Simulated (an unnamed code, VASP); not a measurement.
ZrTiGe4 in VASP and in the unnamed code

```
Zr Ti Ge
1.0
     3.76600    0.00000    0.00000
     0.00000    1.88596    7.37392
     0.00000   -1.88596    7.37392
Zr Ti Ge
1 1 4
Direct
  0.50000 0.10566 0.10566
  0.00000 0.89606 0.89606
  0.00000 0.25529 0.25529
  0.50000 0.75484 0.75484
  0.00000 0.55502 0.55502
  0.50000 0.43313 0.43313
```

Alike in both runs: functional PBE; k mesh 10 × 10 × 10; occupations gaussian, width 0.1 eV; no spin polarisation.

The unnamed code relaxed the structure, and its values are those at the end. VASP's run is a single point on that final structure, the one shown.

|  | VASP | unnamed code |
| --- | --- | --- |
| version | VASP 6.6.1 | unnamed code |
| potentials or method | VASP PAW PBE potentials, release 64 (Zr_sv, Ti_sv, Ge_d), cutoff 500 eV | scalar-relativistic, plane waves, PAW |
| valence electrons in the cell | 80 | 80 |

|  | VASP | unnamed code | unnamed code less VASP |
| --- | --- | --- | --- |
| gap on the k mesh at the Fermi level (eV) | none | none | - |
| pressure (GPa) | 0.0 | 0.0 | -0.04 |

A gap of «none» marks a metal or a gap that the smearing closes.

Run times:

- unnamed code: 251 s of wall time on 4 threads of an AMD EPYC (Zen 3), started by `dft run input.yaml --threads 4 --pin off --max-ram 8192MiB --backend cpu --events-out ev --progress --plain --runs-dir out`.

Each time is that of a single run on a shared host, so it is rough. The unnamed code's time covers its whole relaxation, of 5 steps. The unnamed code was a development build.
